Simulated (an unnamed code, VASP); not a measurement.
## H: VASP beside the unnamed code

```
H
1.0
    -3.70973   -3.70973    4.57113
    -3.70973    3.70973   -4.57113
     3.70973   -3.70973   -4.57113
H
15
Direct
  0.81928 0.93297 0.93297
  0.50000 0.61369 0.93297
  0.00000 0.55940 0.05940
  0.50000 0.93297 0.61369
  0.00000 0.05940 0.55940
  0.50000 0.49896 0.49896
  0.18072 0.61369 0.61369
  0.50000 0.41668 0.41668
  0.03475 0.54541 0.54541
  0.50000 0.01065 0.54541
  0.00000 0.97731 0.47731
  0.50000 0.54541 0.01065
  0.00000 0.47731 0.97731
  0.50000 0.76445 0.76445
  0.96525 0.01065 0.01065
```

Change from the starting cell: H vacancy, atoms relaxed.

Alike in both runs: functional PBE; k mesh 4 × 4 × 4; occupations gaussian, width 0.05 eV; no spin polarisation.

The unnamed code relaxed the structure, and its values are those at the end. VASP's run is a single point on that final structure, the one shown.

```csv
,VASP,unnamed code
version,VASP 6.6.1,unnamed code
potentials or method,"VASP PAW PBE potentials, release 64 (H), cutoff 520 eV","scalar-relativistic, plane waves, PAW"
valence electrons in the cell,15,15
```

```csv
,VASP,unnamed code,unnamed code less VASP
gap on the k mesh at the Fermi level (eV),none,none,-
pressure (GPa),-0.2,0.0,+0.14
rms of the force components (eV/Å),0.007,0.002,-0.0043
```

A gap of «none» marks a metal or a gap that the smearing closes. The unnamed code's warnings: stress scf threshold loose, xc potential rough in thin density.

How long it took:

- unnamed code: 43 s of wall time on 4 threads of an Intel Xeon Platinum 8488C (Sapphire Rapids), started by `dft run input.yaml --threads 4 --pin off --max-ram 9216MiB --backend cpu --events-out ev --progress --plain --runs-dir out`.

Each run was timed once on a host shared with other jobs, which can slow it. The unnamed code's time covers its whole relaxation, of 31 steps. The unnamed code was a development build. These times show the scale of the cost.
